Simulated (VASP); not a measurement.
# RbCl in VASP: a series of runs

Runs on RbCl. Level: PBEsol. Tasks: single point, relaxation of the atoms.

Everything below comes from runs of VASP 6.6.1. Logs are shortened: lines on timing, memory, paths and dates and some standing lists are left out, and cuts for length are marked.

## (1) The cell of the first run

It takes space group R-3m (No. 166, trigonal). The conventional cell has a = 4.642 Å, b = 4.642 Å, c = 11.285 Å, α = 90.00°, β = 90.00°, γ = 120.00°. Within 4.3 Å of Rb (site symmetry -3m) lie 6 Cl at 3.27 Å. Within 4.3 Å of Cl (site symmetry -3m) lie 6 Rb at 3.27 Å.

## (2) Single point, PBEsol (equal xy, yz and zx engineering shears of -0.5 %)

INCAR reads:

```
PREC     = Accurate       # precision mode
ENCUT    = 500            # plane-wave cutoff, eV
EDIFF    = 1E-6           # SCF threshold, eV
ISMEAR   = 0              # smearing method
SIGMA    = 0.01           # smearing width, eV
LREAL    = False          # projectors in reciprocal space
LASPH    = True           # aspherical terms in the spheres
NELM     = 120            # most SCF steps
ALGO     = Normal         # electronic algorithm
ISIF     = 2              # what is computed and relaxed
LWAVE    = False          # write WAVECAR
LCHARG   = False          # write CHGCAR
GGA      = PS             # functional
NBANDS   = 15             # bands
GGA_COMPAT= False
```

KPOINTS reads:

```
regular mesh
0
Gamma
  6 6 6
```

POSCAR reads:

```
RbCl
1.0
   -0.0163700000      3.2658150000      3.2658150000
    3.2658150000     -0.0163700000      3.2658150000
    3.2658150000      3.2658150000     -0.0163700000
Rb Cl
1 1
Direct
    0.0000000000      0.0000000000      0.0000000000
    0.5000000000      0.5000000000      0.5000000000
```

Potentials or basis: VASP PAW PBE potentials, release 64 (Rb_sv, Cl).

Launch:

```sh
cat potpaw_PBE.64/Rb_sv/POTCAR potpaw_PBE.64/Cl/POTCAR > POTCAR
mpirun -np 1 vasp_std > vasp.out
```

OUTCAR:

```text
PREC = Accurate
   ENCUT = 500
   EDIFF = 1E-6
   ISMEAR = 0
   LREAL = False
   LASPH = True
   NELM = 120
   ISIF = 2
   GGA = PS

 ion  position               nearest neighbor table
   1  0.000  0.000  0.000-   2 3.27   2 3.27   2 3.27   2 3.27   2 3.27   2 3.27
   2  0.500  0.500  0.500-   1 3.27   1 3.27   1 3.27   1 3.27   1 3.27   1 3.27

  LATTYP: Found a trigonal (rhomboedric) cell.
 ALAT       =     4.6185888760
 COS(alpha) =     0.4949812504

  Lattice vectors:

 A1 = (  -0.0163700000,   3.2658150000,   3.2658150000)
 A2 = (   3.2658150000,  -0.0163700000,   3.2658150000)
 A3 = (   3.2658150000,   3.2658150000,  -0.0163700000)

Analysis of symmetry for initial positions (statically):
=====================================================================
 Subroutine PRICEL returns:
 Original cell was already a primitive cell.

 Routine SETGRP: Setting up the symmetry group for a
 trigonal (rhombohedral) supercell.

 Subroutine GETGRP returns: Found 12 space group operations
 (whereof 12 operations were pure point group operations)
 out of a pool of 12 trial point group operations.

The static configuration has the point symmetry D_3d.

Analysis of symmetry for dynamics (positions and initial velocities):
=====================================================================
 Subroutine PRICEL returns:
 Original cell was already a primitive cell.

 Routine SETGRP: Setting up the symmetry group for a
 trigonal (rhombohedral) supercell.

 Subroutine GETGRP returns: Found 12 space group operations
 (whereof 12 operations were pure point group operations)
 out of a pool of 12 trial point group operations.

The dynamic configuration has the point symmetry D_3d.

 Subroutine INISYM returns: Found 12 space group operations
 (whereof 12 operations are pure point group operations),
 and found     1 'primitive' translations

----------------------------------------------------------------------------------------

                                     Primitive cell

  volume of cell :      70.1872

  direct lattice vectors                    reciprocal lattice vectors
    -0.016370000  3.265815000  3.265815000    -0.151954786  0.152720301  0.152720301
     3.265815000 -0.016370000  3.265815000     0.152720301 -0.151954786  0.152720301
     3.265815000  3.265815000 -0.016370000     0.152720301  0.152720301 -0.151954786

  length of vectors
     4.618588876  4.618588876  4.618588876     0.264078090  0.264078090  0.264078090

  position of ions in fractional coordinates (direct lattice)
     0.000000000  0.000000000  0.000000000
     0.500000000  0.500000000  0.500000000
[... 84 lines left out ...]
   ISYM   =      2    0-nonsym 1-usesym 2-fastsym
   POTIM  = 0.5000    time-step for ionic-motion
   TEBEG  =    0.0;   TEEND  =   0.0 temperature during run
   PSTRESS=    0.0 pullay stress
   NELECT =      16.0000    total number of electrons
   NUPDOWN=      -1.0000    fix difference up-down
   EMIN   =  10.00;   EMAX   =-10.00  energy-range for DOS
   EFERMI =   0.00;   METHOD = LEGACY
   ISMEAR =     0;   SIGMA  =   0.01  broadening in eV -4-tet -1-fermi 0-gaus
   EFERMI_NEDOS =   21; number of points for ismear=-14 and -15
   IALGO  =     38    algorithm
   IMIX   =      4    mixing-type and parameters
     AMIX     =   0.40;   BMIX     =  1.00
     AMIX_MAG =   1.60;   BMIX_MAG =  1.00
  volume/ion in A,a.u.               =      35.09       236.82
  Fermi-wavevector in a.u.,A,eV,Ry     =   1.000066  1.889852 13.607635  1.000133
  Thomas-Fermi vector in A             =   2.132398
   LORBIT       =      0    0 simple, 1 ext, 2 COOP (PROOUT), +10 PAW based schemes
   GGA     = PS    functional components
   LHFCALC =     F    Hartree Fock is set to
   AEXX    =    0.0000 exact exchange contribution
   IVDW    =     0    specifies the selected vdW correction
   LEPSILON=     F    determine dielectric tensor
   LRPA    =     F    only Hartree local field effects (RPA)
 non-spin polarized calculation
 Gauss-broadening in eV      SIGMA  =   0.01
  energy-cutoff  :      500.00
  volume of cell :       70.19
 maximum number of plane-waves:      1807
 NGX is ok and might be reduce to    36
   NGX = 17   NGY = 17   NGZ = 17

 number of electron      16.0000001 magnetization

 Free energy of the ion-electron system (eV)
  ---------------------------------------------------
  ext. energy  EPLUGINS =         0.00000000
  ---------------------------------------------------
  free energy    TOTEN  =        -6.89445690 eV

  energy without entropy =       -6.89445690  energy(sigma->0) =       -6.89445690

 E-fermi :  -1.7980     XC(G=0):  -7.5904

 val. band max:       -1.8875013736   @ k =   0.0000   0.0000   0.0000
 cond. band min:       2.9932216039   @ k =   0.0000   0.0000   0.0000
 fundamental gap:      4.8807229775
 Fermi energy:        -1.7980307589

 k-point     1 :       0.0000    0.0000    0.0000
  band No.  band energies     occupation
      1     -25.7352      2.00000
      2     -13.8768      2.00000
      3      -9.7956      2.00000
      4      -9.7956      2.00000
      5      -9.7943      2.00000
      6      -1.8970      2.00000
      7      -1.8970      2.00000
      8      -1.8875      2.00000
      9       2.9932      0.00000
     10       5.9975      0.00000
     11       5.9975      0.00000
     12       6.0621      0.00000
     13       7.0102      0.00000
     14       7.0102      0.00000
[... 401 lines left out ...]
      2     -13.8527      2.00000
      3     -10.0341      2.00000
      4      -9.9483      2.00000
      5      -9.8124      2.00000
      6      -2.2747      2.00000
      7      -2.1871      2.00000
      8      -2.0773      2.00000
      9       4.8958      0.00000
     10       6.5869      0.00000
     11       6.8737      0.00000
     12       7.9286      0.00000
     13       8.9505      0.00000
     14       9.9219      0.00000
     15      10.3919      0.00000

 [... further k-points ...]
[... 5 lines left out ...]
  --------------------------------------------------------------------------------------
  -------------------------------------------------------------------------------------
  Total       -0.0107157     -0.0107157     -0.0107157      0.0108881      0.0108881      0.0108881
  in kB       -0.2446090     -0.2446090     -0.2446090      0.2485449      0.2485449      0.2485449
  external PRESSURE =      -0.2446090 kB  Pullay stress =       0.0000000 kB

 VOLUME and BASIS-vectors are now :
 -----------------------------------------------------------------------------
  energy-cutoff  :      500.00
  volume of cell :       70.19
      direct lattice vectors                 reciprocal lattice vectors
    -0.016370000  3.265815000  3.265815000    -0.151954786  0.152720301  0.152720301
     3.265815000 -0.016370000  3.265815000     0.152720301 -0.151954786  0.152720301
     3.265815000  3.265815000 -0.016370000     0.152720301  0.152720301 -0.151954786

 POSITION                                       TOTAL-FORCE (eV/Angst)
 -----------------------------------------------------------------------------------
      0.00000      0.00000      0.00000         0.000000      0.000000      0.000000
      3.25763      3.25763      3.25763        -0.000000     -0.000000     -0.000000
 -----------------------------------------------------------------------------------
    total drift:                                0.000000      0.000000      0.000000

  FREE ENERGIE OF THE ION-ELECTRON SYSTEM (eV)
  ---------------------------------------------------
  free  energy   TOTEN  =        -6.8944569023 eV

  energy  without entropy=       -6.8944569023  energy(sigma->0) =       -6.89445690
```

stdout:

```text
POSCAR found type information on POSCAR RbCl
 POSCAR found :  2 types and       2 ions
 scaLAPACK will be used
 -----------------------------------------------------------------------------
|                                                                             |
|                                                                             |
|     You enforced a specific xc type in the INCAR file but a different       |
|     I HOPE YOU KNOW WHAT YOU ARE DOING!                                     |
|                                                                             |
 -----------------------------------------------------------------------------

 LDA part: xc-table for (Slater+PW92), standard interpolation
 POSCAR, INCAR and KPOINTS ok, starting setup
 FFT: planning ... GRIDC
 FFT: planning ... GRID_SOFT
 FFT: planning ... GRID
 WAVECAR not read
 entering main loop
```

It took 13 s on 1 thread of Intel Xeon 6975P-C (Granite Rapids), shared host; peak memory 0.21 GiB.

What came out:

```yaml
Free_energy: -6.8945 eV
Pressure: 0.0 GPa
Band_gap_on_the_k_mesh: 4.88 eV, direct
```

Caveat: the cell differs from its parent crystal (equal xy, yz and zx engineering shears of -0.5 %); the PAW data sets were made with another functional, which shifts forces and pressure a little.

## (3) Single point, PBEsol (equal xy, yz and zx engineering shears of +0.5 %)

INCAR reads:

```
PREC     = Accurate       # precision mode
ENCUT    = 500            # plane-wave cutoff, eV
EDIFF    = 1E-6           # SCF threshold, eV
ISMEAR   = 0              # smearing method
SIGMA    = 0.01           # smearing width, eV
LREAL    = F              # projectors in reciprocal space
LASPH    = T              # aspherical terms in the spheres
NELM     = 120            # most SCF steps
ALGO     = Normal         # electronic algorithm
ISIF     = 2              # what is computed and relaxed
LWAVE    = F              # write WAVECAR
LCHARG   = T              # write CHGCAR
GGA      = PS             # functional
LELF     = T              # ELF
LVHAR    = T            
NBANDS   = 15             # bands
GGA_COMPAT= F
```

KPOINTS is that of step 2.

POSCAR reads:

```
RbCl
1.0
    0.0163700000      3.2821850000      3.2821850000
    3.2821850000      0.0163700000      3.2821850000
    3.2821850000      3.2821850000      0.0163700000
Rb Cl
1 1
Direct
    0.0000000000      0.0000000000      0.0000000000
    0.5000000000      0.5000000000      0.5000000000
```

Potentials or basis: VASP PAW PBE potentials, release 64 (Rb_sv, Cl).

Launch:

```sh
cat potpaw_PBE.64/Rb_sv/POTCAR potpaw_PBE.64/Cl/POTCAR > POTCAR
mpirun -np 1 vasp_std > vasp.out
```

Run time: 14 s. Hardware: 1 thread of Intel Xeon 6975P-C (Granite Rapids), shared host; peak memory 0.2 GiB.

The run converged. Its results:

| Property | Result |
| --- | --- |
| Free energy | -6.8945 eV |
| Pressure | 0.0 GPa |
| Band gap on the k mesh | 4.88 eV, direct |

Levels at points of the mesh, in eV from the valence-band top:
| k point | band 5 | band 6 | band 7 | band 8 | band 9 | band 10 | band 11 | band 12 |
| --- | --- | --- | --- | --- | --- | --- | --- | --- |
| (0.00, 0.00, 0.00) | -7.90 | -0.01 | 0.00 | 0.00 | 4.88 | 7.87 | 7.93 | 7.93 |
| (0.50, 0.00, 0.00) | -7.88 | -0.92 | -0.38 | -0.36 | 7.64 | 7.92 | 10.11 | 10.18 |
| (0.50, 0.50, 0.00) | -8.01 | -0.33 | -0.11 | -0.10 | 6.07 | 8.01 | 9.64 | 10.03 |
| (0.50, 0.50, 0.50) | -7.87 | -0.92 | -0.36 | -0.36 | 7.64 | 7.89 | 10.12 | 10.12 |

Caveat: the cell differs from its parent crystal (equal xy, yz and zx engineering shears of +0.5 %); the PAW data sets were made with another functional, which shifts forces and pressure a little.

## (4) Single point, PBEsol (atom 1 moved by [0.01, 0.01, 0.01] A)

INCAR reads:

```
SYSTEM = RbCl
ALGO = Normal
EDIFF = 1E-6
ENCUT = 500
GGA = PS
GGA_COMPAT = .False.
ISIF = 2
ISMEAR = 0
LASPH = .True.
LCHARG = .False.
LREAL = .False.
LWAVE = .False.
NBANDS = 15
NELM = 120
PREC = Accurate
SIGMA = 0.01
```

KPOINTS reads:

```
k-points
0
Gamma
  6 6 6
  0 0 0
```

POSCAR reads:

```
RbCl
1.0
    0.0000000000      3.2740000000      3.2740000000
    3.2740000000      0.0000000000      3.2740000000
    3.2740000000      3.2740000000      0.0000000000
Rb Cl
1 1
Direct
    0.0015271839      0.0015271839      0.0015271839
    0.5000000000      0.5000000000      0.5000000000
```

Launch:

```sh
cat potpaw_PBE.64/Rb_sv/POTCAR potpaw_PBE.64/Cl/POTCAR > POTCAR
mpirun -np 1 vasp_std > vasp.out
```

Wall time 14 s (1 thread of Intel Xeon 6975P-C (Granite Rapids), shared host); peak memory 0.2 GiB.

Results (log left out):

```
Free energy            : -6.8944 eV
Pressure               : 0.0 GPa
Largest force          : 0.020 eV/Å
Band gap on the k mesh : 4.89 eV, direct
```

Forces on the atoms (eV/Å):
```
Rb  -0.012 -0.012 -0.012
Cl   0.012  0.012  0.012
```

Levels at points of the mesh, in eV from the valence-band top:
```csv
k point,band 6,band 7,band 8,band 9,band 10,band 11
"(0.00, 0.00, 0.00)",0.00,0.00,0.00,4.89,7.91,7.91
"(0.50, 0.00, 0.00)",-0.91,-0.36,-0.36,7.65,7.92,10.14
"(0.50, 0.50, 0.50)",-0.91,-0.36,-0.36,7.65,7.92,10.14
"(0.50, 0.50, 0.00)",-0.33,-0.10,-0.10,6.07,8.01,9.64
```

Caveat: the cell differs from its parent crystal (atom 1 moved by [0.01, 0.01, 0.01] A); the PAW data sets were made with another functional, which shifts forces and pressure a little.

## (5) Single point, PBEsol (atom 1 moved by [-0.01, -0.01, -0.01] A)

INCAR reads:

```
SYSTEM = RbCl
PREC = Accurate
ENCUT = 500
EDIFF = 1E-6
ISMEAR = 0
SIGMA = 0.01
LREAL = .FALSE.
LASPH = .TRUE.
NELM = 120
ALGO = Normal
ISIF = 2
LWAVE = .FALSE.
LCHARG = .FALSE.
GGA = PS
NBANDS = 15
GGA_COMPAT = .FALSE.
```

KPOINTS reads:

```
Automatic mesh
0
G
  6 6 6
  0 0 0
```

Edit POSCAR of step 4 so:

```diff
@@ -8,3 +8,3 @@
 Direct
-    0.0015271839      0.0015271839      0.0015271839
+   -0.0015271839     -0.0015271839     -0.0015271839
     0.5000000000      0.5000000000      0.5000000000
```

Launch:

```sh
cat potpaw_PBE.64/Rb_sv/POTCAR potpaw_PBE.64/Cl/POTCAR > POTCAR
mpirun -np 1 vasp_std > vasp.out
```

It took 15 s on 1 thread of Intel Xeon 6975P-C (Granite Rapids), shared host; peak memory 0.2 GiB.

It converged, with:

```yaml
Free_energy: -6.8944 eV
Pressure: 0.0 GPa
Largest_force: 0.020 eV/Å
Band_gap_on_the_k_mesh: 4.89 eV, direct
```

Forces in eV/Å, atoms in the order of the input:
```
Rb   0.012  0.012  0.012
Cl  -0.012 -0.012 -0.012
```

Levels at points of the mesh, in eV from the valence-band top:
```
           k point  band 6  band 7  band 8  band 9  band 10  band 11
(0.00, 0.00, 0.00)    0.00    0.00    0.00    4.89     7.91     7.91
(0.50, 0.00, 0.00)   -0.91   -0.36   -0.36    7.65     7.92    10.14
(0.50, 0.50, 0.50)   -0.91   -0.36   -0.36    7.65     7.92    10.14
(0.50, 0.50, 0.00)   -0.33   -0.10   -0.10    6.07     8.01     9.64
```

Caveat: the cell differs from its parent crystal (atom 1 moved by [-0.01, -0.01, -0.01] A); the PAW data sets were made with another functional, which shifts forces and pressure a little.

## (6) Relaxation of the atoms, PBEsol (equal xy, yz and zx engineering shears of -0.5 %)

INCAR reads:

```
PREC = Accurate
ENCUT = 450
EDIFF = 1E-7
ISMEAR = 0
SIGMA = 0.01
LREAL = F
LASPH = T
NELM = 120
ALGO = Normal
ISIF = 2
LWAVE = F
LCHARG = F
GGA = PS
IBRION = 2
NSW = 50
EDIFFG = -0.002
GGA_COMPAT = F
NELMIN = 4
```

KPOINTS reads:

```
regular mesh
0
Gamma
  6 6 6
```

POSCAR reads:

```
RbCl
1.0
   -0.0163700000      3.2658150000      3.2658150000
    3.2658150000     -0.0163700000      3.2658150000
    3.2658150000      3.2658150000     -0.0163700000
Rb Cl
1 1
Direct
    0.0000000000      0.0000000000      0.0000000000
    0.5000000000      0.5000000000      0.5000000000
```

Potentials or basis: VASP PAW PBE potentials, release 64 (Rb_sv, Cl).

Launch:

```sh
cat potpaw_PBE.64/Rb_sv/POTCAR potpaw_PBE.64/Cl/POTCAR > POTCAR
mpirun -np 1 vasp_std > vasp.out
```

It took 7.4 s on 1 thread of Intel Xeon 6975P-C (Granite Rapids), shared host; peak memory 0.17 GiB.

Results (log left out):

* Free energy: -6.8947 eV
* Pressure after relaxing: 0.0 GPa
* Band gap on the k mesh: 4.88 eV, direct

Final structure:
```
CELL_PARAMETERS angstrom
-0.01637 3.26581 3.26581
3.26581 -0.01637 3.26581
3.26581 3.26581 -0.01637
ATOMIC_POSITIONS crystal
Rb 0.00000 0.00000 0.00000
Cl 0.50000 0.50000 0.50000
```

Levels at points of the mesh, in eV from the valence-band top:
| k point | band 6 | band 7 | band 8 | band 9 | band 10 | band 11 |
| --- | --- | --- | --- | --- | --- | --- |
| (0.00, 0.00, 0.00) | -0.01 | -0.01 | 0.00 | 4.88 | 7.88 | 7.88 |
| (0.50, 0.00, 0.00) | -0.92 | -0.37 | -0.36 | 7.64 | 7.90 | 10.10 |
| (0.50, 0.50, 0.00) | -0.33 | -0.11 | -0.11 | 6.07 | 8.00 | 9.63 |
| (0.50, 0.50, 0.50) | -0.92 | -0.38 | -0.38 | 7.64 | 7.93 | 10.15 |

Caveat: the cell differs from its parent crystal (equal xy, yz and zx engineering shears of -0.5 %); the relaxation stopped at its first step, so nothing moved; the PAW data sets were made with another functional, which shifts forces and pressure a little.

## (7) Relaxation of the atoms, PBEsol (equal xy, yz and zx engineering shears of +0.5 %)

INCAR is that of step 6.

KPOINTS is that of step 6.

POSCAR reads:

```
RbCl
1.0
    0.0163700000      3.2821850000      3.2821850000
    3.2821850000      0.0163700000      3.2821850000
    3.2821850000      3.2821850000      0.0163700000
Rb Cl
1 1
Direct
    0.0000000000      0.0000000000      0.0000000000
    0.5000000000      0.5000000000      0.5000000000
```

Launch:

```sh
cat potpaw_PBE.64/Rb_sv/POTCAR potpaw_PBE.64/Cl/POTCAR > POTCAR
mpirun -np 1 vasp_std > vasp.out
```

It took 7.4 s on 1 thread of Intel Xeon 6975P-C (Granite Rapids), shared host; peak memory 0.17 GiB.

Results (log left out):

```
Free energy             : -6.8947 eV
Pressure after relaxing : 0.0 GPa
Band gap on the k mesh  : 4.88 eV, direct
```

Final structure:
```
Rb Cl
1.0
     0.01637    3.28219    3.28219
     3.28219    0.01637    3.28219
     3.28219    3.28219    0.01637
Rb Cl
1 1
Direct
  0.00000 0.00000 0.00000
  0.50000 0.50000 0.50000
```

Levels at points of the mesh, in eV from the valence-band top:
```
           k point  band 4  band 5  band 6  band 7  band 8  band 9  band 10  band 11  band 12
(0.00, 0.00, 0.00)   -7.90   -7.90   -0.01    0.00    0.00    4.88     7.87     7.93     7.93
(0.50, 0.00, 0.00)   -7.92   -7.88   -0.92   -0.38   -0.36    7.64     7.92    10.11    10.18
(0.50, 0.50, 0.00)   -8.02   -8.01   -0.33   -0.11   -0.10    6.07     8.01     9.64    10.03
(0.50, 0.50, 0.50)   -7.92   -7.87   -0.92   -0.36   -0.36    7.64     7.89    10.12    10.12
```

Caveat: the cell differs from its parent crystal (equal xy, yz and zx engineering shears of +0.5 %); the relaxation stopped at its first step, so nothing moved; the PAW data sets were made with another functional, which shifts forces and pressure a little.

## (8) Summary

| task | cell | cutoff (eV) | gap on the mesh (eV) | pressure (GPa) |
| --- | --- | --- | --- | --- |
| single point | a = 4.619 Å, angles 60.3°, 2 atoms | 500 | 4.88 | 0.0 |
| single point | a = 4.642 Å, angles 59.7°, 2 atoms | 500 | 4.88 | 0.0 |
| single point | a = 4.630 Å, angles 60.0°, 2 atoms | 500 | 4.89 | 0.0 |
| relaxation of the atoms | atoms relaxed from a = 4.619 Å, angles 60.3°, 2 atoms | 450 | 4.88 | 0.0 |
| relaxation of the atoms | atoms relaxed from a = 4.642 Å, angles 59.7°, 2 atoms | 450 | 4.88 | 0.0 |

Alike in all rows: level PBEsol; potentials or basis VASP PAW PBE potentials, release 64 (Rb_sv, Cl); no spin polarisation; k mesh 6 × 6 × 6; smearing gaussian 0.01 eV.

Caveats: the PAW data sets were made with another functional, which shifts forces and pressure a little; the relaxation stopped at its first step, so nothing moved (some runs).

Absolute energies hang on the potentials; compare differences alone.
